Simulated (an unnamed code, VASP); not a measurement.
Two plane-wave programs on TaMo2C3

```xyz
6
Lattice="3.4646 0.0000 0.0000 0.0000 3.4646 0.0000 0.0000 0.0000 6.8600" Properties=species:S:1:pos:R:3 pbc="T T T"
Ta    1.7323    1.7323    2.3129
Mo    0.0000    0.0000    4.5300
Mo    1.7323    1.7323    6.5588
C     0.0000    0.0000    2.4788
C     0.0000    1.7323    5.5541
C     1.7323    0.0000    5.5541
```

Alike in both runs: task relaxation of cell and atoms; functional PBE; k mesh 6 × 6 × 4; occupations gaussian, width 0.1 eV; no spin polarisation.

|  | VASP | unnamed code |
| --- | --- | --- |
| version | VASP 6.6.1 | unnamed code |
| potentials or method | VASP PAW PBE potentials, release 64 (Ta_pv, Mo_sv, C) | scalar-relativistic, plane waves, PAW |
| plane-wave cutoff (eV) | 600 | 420 |
| valence electrons in the cell | 51 | 53 |

|  | VASP | unnamed code | unnamed code less VASP |
| --- | --- | --- | --- |
| gap on the k mesh at the Fermi level, each at its own relaxed structure (eV) | none | none | - |
| relaxed volume (Å³/atom) | 12.50 | 12.48 | -0.016 |
| relaxed length of the cell vector where the two differ most in proportion (Å) | 8.135 | 8.156 | +0.0213 |

A gap of «none» marks a metal or a gap that the smearing closes. VASP's potentials hold 51 valence electrons a cell and the unnamed code's 53, so a difference there can come from the potentials and not from the codes.

Spin-orbit coupling is off throughout.

How long it took:

|  | VASP | unnamed code |
| --- | --- | --- |
| wall time | not given | 105 s |
| run on | 1 core | 1 thread |
| processor | AMD EPYC 7R43 (Zen 3) | Intel Xeon Platinum 8259CL (Skylake/Cascade Lake) |
| launch command | `mpirun -np 1 vasp_std > vasp.out` | `dft run input.yaml --threads 1 --pin off --max-ram 2560MiB --backend cpu --events-out ev --progress --plain --runs-dir out` |

Each time is that of a single run on a host shared with other jobs, which can slow it. The unnamed code's time covers its whole relaxation, of 15 steps. The unnamed code was a development build.
